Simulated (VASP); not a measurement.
# TlSiPt5 (P4/mmm) in VASP: a series of runs

The runs below take TlSiPt5 through single point, with LDA.

All numbers are computed with VASP 6.6.1; they aren't measurements. Logs are shortened: lines on timing, memory, paths and dates and some standing lists are left out, and cuts for length are marked.

**1. The cell of the first run**

The structure is tetragonal, space group P4/mmm (No. 123). The conventional cell has a = 3.972 Å, b = 3.972 Å, c = 7.229 Å, α = 90.00°, β = 90.00°, γ = 90.00°. Within 3.7 Å of Tl (site symmetry 4/mmm) lie 12 Pt at 2.81 to 2.95 Å. Within 3.2 Å of Si (site symmetry 4/mmm) lie 8 Pt at 2.45 Å. Pt (site symmetry 2mm) has 2 Si at 2.45 Å and 7 Pt at 2.81 to 2.95 Å and 2 Tl at 2.95 Å within 3.2 Å. Within 3.7 Å of Pt (site symmetry 4/mmm) lie 4 Tl at 2.81 Å and 8 Pt at 2.95 Å and 2 Si at 3.61 Å.

**2. Single point, LDA**

INCAR

```
SYSTEM = TlSiPt5
  PREC = Accurate
  ENCUT = 520
  EDIFF = 1E-6
  ISMEAR = 0
  SIGMA = 0.05
  LREAL = .False.
  LASPH = .True.
  NELM = 60
  ALGO = Normal
  ISIF = 2
  LWAVE = .False.
  LCHARG = .False.
  GGA = CA
  NBANDS = 42
```

KPOINTS

```
Automatic mesh
0
Gamma
  7 7 4
  0 0 0
```

POSCAR

```
TlSiPt5
1.0
    3.9723800000      0.0000000000      0.0000000000
    0.0000000000      3.9723800000      0.0000000000
    0.0000000000      0.0000000000      7.2285390000
Tl Si Pt
1 1 5
Direct
    0.5000000000      0.5000000000      0.0000000000
    0.0000000000      0.0000000000      0.5000000000
    0.0000000000      0.5000000000      0.3017450000
    0.0000000000      0.5000000000      0.6982550000
    0.5000000000      0.0000000000      0.3017450000
    0.5000000000      0.0000000000      0.6982550000
    0.0000000000      0.0000000000      0.0000000000
```

Potentials or basis: VASP PAW LDA potentials, release 64 (Tl_d, Si, Pt).

Started as:

```console
$ cat potpaw_LDA.64/Tl_d/POTCAR potpaw_LDA.64/Si/POTCAR potpaw_LDA.64/Pt/POTCAR > POTCAR
$ mpirun -np 1 vasp_std > vasp.out
```

OUTCAR:

```text
SYSTEM = TlSiPt5
   PREC = Accurate
   ENCUT = 520
   EDIFF = 1E-6
   ISMEAR = 0
   LREAL = .False.
   LASPH = .True.
   NELM = 60
   ISIF = 2
   GGA = CA

 ion  position               nearest neighbor table
   1  0.500  0.500  0.000-   7 2.81   7 2.81   7 2.81   7 2.81   3 2.95   5 2.95   6 2.95   4 2.95
                             3 2.95   4 2.95   5 2.95   6 2.95
   2  0.000  0.000  0.500-   3 2.45   4 2.45   5 2.45   6 2.45   3 2.45   4 2.45   5 2.45   6 2.45

   3  0.000  0.500  0.302-   2 2.45   2 2.45   5 2.81   5 2.81   5 2.81   5 2.81   4 2.87   7 2.95
                             1 2.95   1 2.95   7 2.95
   4  0.000  0.500  0.698-   2 2.45   2 2.45   6 2.81   6 2.81   6 2.81   6 2.81   3 2.87   7 2.95
                             1 2.95   1 2.95   7 2.95
   5  0.500  0.000  0.302-   2 2.45   2 2.45   3 2.81   3 2.81   3 2.81   3 2.81   6 2.87   7 2.95
                             1 2.95   7 2.95   1 2.95
   6  0.500  0.000  0.698-   2 2.45   2 2.45   4 2.81   4 2.81   4 2.81   4 2.81   5 2.87   7 2.95
                             1 2.95   7 2.95   1 2.95
   7  0.000  0.000  0.000-   1 2.81   1 2.81   1 2.81   1 2.81   6 2.95   3 2.95   3 2.95   4 2.95
                             4 2.95   5 2.95   6 2.95   5 2.95

  LATTYP: Found a simple tetragonal cell.
 ALAT       =     3.9723800000
 C/A-ratio  =     1.8196997770

  Lattice vectors:

 A1 = (   3.9723800000,   0.0000000000,   0.0000000000)
 A2 = (   0.0000000000,   3.9723800000,   0.0000000000)
 A3 = (   0.0000000000,   0.0000000000,   7.2285390000)

Analysis of symmetry for initial positions (statically):
=====================================================================
 Subroutine PRICEL returns:
 Original cell was already a primitive cell.

 Routine SETGRP: Setting up the symmetry group for a
 simple tetragonal supercell.

 Subroutine GETGRP returns: Found 16 space group operations
 (whereof 16 operations were pure point group operations)
 out of a pool of 16 trial point group operations.

The static configuration has the point symmetry D_4h.

Analysis of symmetry for dynamics (positions and initial velocities):
=====================================================================
 Subroutine PRICEL returns:
 Original cell was already a primitive cell.

 Routine SETGRP: Setting up the symmetry group for a
 simple tetragonal supercell.

 Subroutine GETGRP returns: Found 16 space group operations
 (whereof 16 operations were pure point group operations)
 out of a pool of 16 trial point group operations.

The dynamic configuration has the point symmetry D_4h.

 Subroutine INISYM returns: Found 16 space group operations
 (whereof 16 operations are pure point group operations),
 and found     1 'primitive' translations

----------------------------------------------------------------------------------------

                                     Primitive cell

  volume of cell :     114.0649

  direct lattice vectors                    reciprocal lattice vectors
     3.972380000  0.000000000  0.000000000     0.251738253  0.000000000  0.000000000
     0.000000000  3.972380000  0.000000000     0.000000000  0.251738253  0.000000000
     0.000000000  0.000000000  7.228539000     0.000000000  0.000000000  0.138340542

  length of vectors
     3.972380000  3.972380000  7.228539000     0.251738253  0.251738253  0.138340542

  position of ions in fractional coordinates (direct lattice)
     0.500000000  0.500000000  0.000000000
     0.000000000  0.000000000  0.500000000
     0.000000000  0.500000000  0.301745000
     0.000000000  0.500000000  0.698255000
     0.500000000  0.000000000  0.301745000
     0.500000000  0.000000000  0.698255000
     0.000000000  0.000000000  0.000000000

  ion indices of the primitive-cell ions
   primitive index   ion index
                 1           1
                 2           2
                 3           3
                 4           4
                 5           5
                 6           6
                 7           7

----------------------------------------------------------------------------------------

 KPOINTS: Automatic mesh

Automatic generation of k-mesh.
 Grid dimensions read from file:
 generate k-points for:    7    7    4

 Generating k-lattice:

  Cartesian coordinates                     Fractional coordinates (reciprocal lattice)
     0.035962608  0.000000000  0.000000000     0.142857143  0.000000000  0.000000000
     0.000000000  0.035962608  0.000000000     0.000000000  0.142857143  0.000000000
     0.000000000  0.000000000  0.034585135     0.000000000  0.000000000  0.250000000

  Length of vectors
     0.035962608  0.035962608  0.034585135

  Shift w.r.t. Gamma in fractional coordinates (k-lattice)
     0.000000000  0.000000000  0.000000000

 Subroutine IBZKPT returns following result:
 ===========================================

 Found     30 irreducible k-points:

 Following reciprocal coordinates:
            Coordinates               Weight
  0.000000  0.000000  0.000000      1.000000
  0.142857  0.000000  0.000000      4.000000
  0.285714  0.000000  0.000000      4.000000
  0.428571  0.000000  0.000000      4.000000
  0.142857  0.142857  0.000000      4.000000
  0.285714  0.142857  0.000000      8.000000
[... 16 lines left out ...]
  0.285714  0.000000  0.500000      4.000000
  0.428571  0.000000  0.500000      4.000000
 [... further k-points ...]
   k-points           NKPTS =     30   k-points in BZ     NKDIM =     30   number of bands    NBANDS=     42
   number of dos      NEDOS =    301   number of ions     NIONS =      7
   total plane-waves  NPLWV =  48600
   dimension x,y,z NGX =    30 NGY =   30 NGZ =   54
   dimension x,y,z NGXF=    60 NGYF=   60 NGZF=  108
   ions per type =               1   1   5
   NGX,Y,Z   is equivalent  to a cutoff of  12.56, 12.56, 12.42 a.u.
   NGXF,Y,Z  is equivalent  to a cutoff of  25.11, 25.11, 24.84 a.u.
 SYSTEM =  TlSiPt5
   PREC   = accura    normal or accurate (medium, high low for compatibility)
   ISTART =      0    job   : 0-new  1-cont  2-samecut
   ICHARG =      2    charge: 1-file 2-atom 10-const
   ISPIN  =      1    spin polarized calculation?
   LNONCOLLINEAR =      F non collinear calculations
   LSORBIT =      F    spin-orbit coupling
   LASPH  =      T    aspherical Exc in radial PAW
   ENCUT  =  520.0 eV  38.22 Ry    6.18 a.u.   7.39  7.39 13.44*2*pi/ulx,y,z
   NELM   =     60;   NELMIN=  2; NELMDL= -5     # of ELM steps
   EDIFF  = 0.1E-05   stopping-criterion for ELM
   LREAL  =      F    real-space projection
   EDIFFG = 0.1E-04   stopping-criterion for IOM
   NSW    =      0    number of steps for IOM
   IBRION =     -1    ionic relax: 0-MD 1-quasi-New 2-CG
   NFREE  =      0    steps in history (QN), initial steepest desc. (CG)
   ISIF   =      2    stress and relaxation
   ISYM   =      2    0-nonsym 1-usesym 2-fastsym
   POTIM  = 0.5000    time-step for ionic-motion
   TEBEG  =    0.0;   TEEND  =   0.0 temperature during run
   PSTRESS=    0.0 pullay stress
   NELECT =      67.0000    total number of electrons
   NUPDOWN=      -1.0000    fix difference up-down
   EMIN   =  10.00;   EMAX   =-10.00  energy-range for DOS
   EFERMI =   0.00;   METHOD = LEGACY
   ISMEAR =     0;   SIGMA  =   0.05  broadening in eV -4-tet -1-fermi 0-gaus
   EFERMI_NEDOS =   21; number of points for ismear=-14 and -15
   IALGO  =     38    algorithm
   IMIX   =      4    mixing-type and parameters
     AMIX     =   0.40;   BMIX     =  1.00
     AMIX_MAG =   1.60;   BMIX_MAG =  1.00
  volume/ion in A,a.u.               =      16.29       109.96
  Fermi-wavevector in a.u.,A,eV,Ry     =   1.371037  2.590884 25.575436  1.879741
  Thomas-Fermi vector in A             =   2.496769
   LORBIT       =      0    0 simple, 1 ext, 2 COOP (PROOUT), +10 PAW based schemes
   GGA     = CA    functional components
   LHFCALC =     F    Hartree Fock is set to
   AEXX    =    0.0000 exact exchange contribution
   IVDW    =     0    specifies the selected vdW correction
   LEPSILON=     F    determine dielectric tensor
   LRPA    =     F    only Hartree local field effects (RPA)
 non-spin polarized calculation
 Gauss-broadening in eV      SIGMA  =   0.05
  energy-cutoff  :      520.00
  volume of cell :      114.06
 maximum number of plane-waves:      3114
 NGX is ok and might be reduce to    30

 number of electron      67.0000021 magnetization

 Free energy of the ion-electron system (eV)
  ---------------------------------------------------
  ext. energy  EPLUGINS =         0.00000000
  ---------------------------------------------------
  free energy    TOTEN  =       -48.85012056 eV

  energy without entropy =      -48.84591047  energy(sigma->0) =      -48.84801552

 E-fermi :   9.8552     XC(G=0): -12.8553

 val. band max:        9.8539020269   @ k =   0.2857   0.1429   0.5000
 cond. band min:       9.8736585167   @ k =   0.1429   0.1429   0.0000
 fundamental gap:      0.0197564898
 Fermi energy:         9.8552022037

 k-point     1 :       0.0000    0.0000    0.0000
  band No.  band energies     occupation
      1      -1.6878      2.00000
      2      -1.6396      2.00000
      3      -1.6124      2.00000
      4      -1.4501      2.00000
      5      -1.4501      2.00000
      6      -1.3844      2.00000
[... 34 lines left out ...]
     41      15.5438      0.00000
     42      15.5438      0.00000

 k-point     2 :       0.1429    0.0000    0.0000
  band No.  band energies     occupation
      1      -1.6453      2.00000
      2      -1.6100      2.00000
      3      -1.5570      2.00000
      4      -1.4629      2.00000
      5      -1.4442      2.00000
      6      -1.1919      2.00000
[... 34 lines left out ...]
     41      16.2647      0.00000
     42      16.2790      0.00000

 k-point     3 :       0.2857    0.0000    0.0000
  band No.  band energies     occupation
      1      -1.5685      2.00000
      2      -1.5412      2.00000
      3      -1.4905      2.00000
      4      -1.4368      2.00000
      5      -1.4311      2.00000
      6      -0.6500      2.00000
[... 34 lines left out ...]
     41      16.3304      0.00000
     42      17.8379      0.00000

 k-point     4 :       0.4286    0.0000    0.0000
  band No.  band energies     occupation
      1      -1.5157      2.00000
      2      -1.5115      2.00000
      3      -1.4837      2.00000
      4      -1.4205      2.00000
      5      -1.3386      2.00000
      6      -0.0656      2.00000
[... 844 lines left out ...]
     41      16.0293      0.00000
     42      17.1591      0.00000

 k-point    23 :       0.2857    0.0000    0.5000
  band No.  band energies     occupation
      1      -1.5624      2.00000
      2      -1.5409      2.00000
      3      -1.5112      2.00000
      4      -1.4336      2.00000
      5      -1.4321      2.00000
      6      -0.3593      2.00000
[... 34 lines left out ...]
     41      16.0683      0.00000
     42      17.5332      0.00000

 k-point    24 :       0.4286    0.0000    0.5000
  band No.  band energies     occupation
      1      -1.5324      2.00000
      2      -1.5110      2.00000
      3      -1.4834      2.00000
      4      -1.4223      2.00000
      5      -1.3325      2.00000
      6       0.0669      2.00000
[... 34 lines left out ...]
     41      16.6221      0.00000
     42      17.6055      0.00000

 [... further k-points ...]

------------------------ aborting loop because EDIFF is reached ----------------------------------------

  FORCE on cell =-STRESS in cart. coord.  units (eV):
  Direction    XX          YY          ZZ          XY          YZ          ZX
  --------------------------------------------------------------------------------------
  -------------------------------------------------------------------------------------
  Total       -5.3421029     -5.3421029     -5.2600403      0.0000000      0.0000000      0.0000000
  in kB      -75.0361820    -75.0361820    -73.8835161      0.0000000      0.0000000      0.0000000
  external PRESSURE =     -74.6519600 kB  Pullay stress =       0.0000000 kB

 VOLUME and BASIS-vectors are now :
 -----------------------------------------------------------------------------
  energy-cutoff  :      520.00
  volume of cell :      114.06
      direct lattice vectors                 reciprocal lattice vectors
     3.972380000  0.000000000  0.000000000     0.251738253  0.000000000  0.000000000
     0.000000000  3.972380000  0.000000000     0.000000000  0.251738253  0.000000000
     0.000000000  0.000000000  7.228539000     0.000000000  0.000000000  0.138340542

 POSITION                                       TOTAL-FORCE (eV/Angst)
 -----------------------------------------------------------------------------------
      1.98619      1.98619      0.00000         0.000000      0.000000      0.000000
      0.00000      0.00000      3.61427         0.000000      0.000000      0.000000
      0.00000      1.98619      2.18118         0.000000      0.000000     -0.097015
      0.00000      1.98619      5.04736        -0.000000      0.000000      0.097015
      1.98619      0.00000      2.18118        -0.000000      0.000000     -0.097015
      1.98619      0.00000      5.04736         0.000000     -0.000000      0.097015
      0.00000      0.00000      0.00000         0.000000      0.000000      0.000000
 -----------------------------------------------------------------------------------
    total drift:                                0.000000      0.000000      0.000000

  FREE ENERGIE OF THE ION-ELECTRON SYSTEM (eV)
  ---------------------------------------------------
  free  energy   TOTEN  =       -48.8501205643 eV

  energy  without entropy=      -48.8459104685  energy(sigma->0) =      -48.84801552
```

It took 79 s on 1 thread of Intel Xeon Platinum 8488C (Sapphire Rapids), shared host; peak memory 0.26 GiB.

Results:

* Free energy: -48.8501 eV
* Pressure: -7.5 GPa
* Largest force: 0.097 eV/Å
* Band gap on the k mesh: zero (an odd number of electrons rules out a gap without spin polarisation)

Forces on the atoms (eV/Å):
```
Tl   0.000  0.000  0.000
Si   0.000  0.000  0.000
Pt   0.000  0.000 -0.097
Pt   0.000  0.000  0.097
Pt   0.000  0.000 -0.097
Pt   0.000  0.000  0.097
Pt   0.000  0.000  0.000
```

Levels at points of the mesh, in eV from the Fermi level:
| k point | band 31 | band 32 | band 33 | band 34 | band 35 | band 36 |
| --- | --- | --- | --- | --- | --- | --- |
| (0.00, 0.00, 0.00) | -0.66 | 0.32 | 0.32 | 0.54 | 0.59 | 3.31 |
| (0.00, 0.00, 0.50) | 0.03 | 0.54 | 0.59 | 1.56 | 2.53 | 2.53 |

Caveat: the cell stands under tension; spin-orbit coupling is left out, which moves the levels of the heavy elements.

(Part 1 of 2 ends here.)
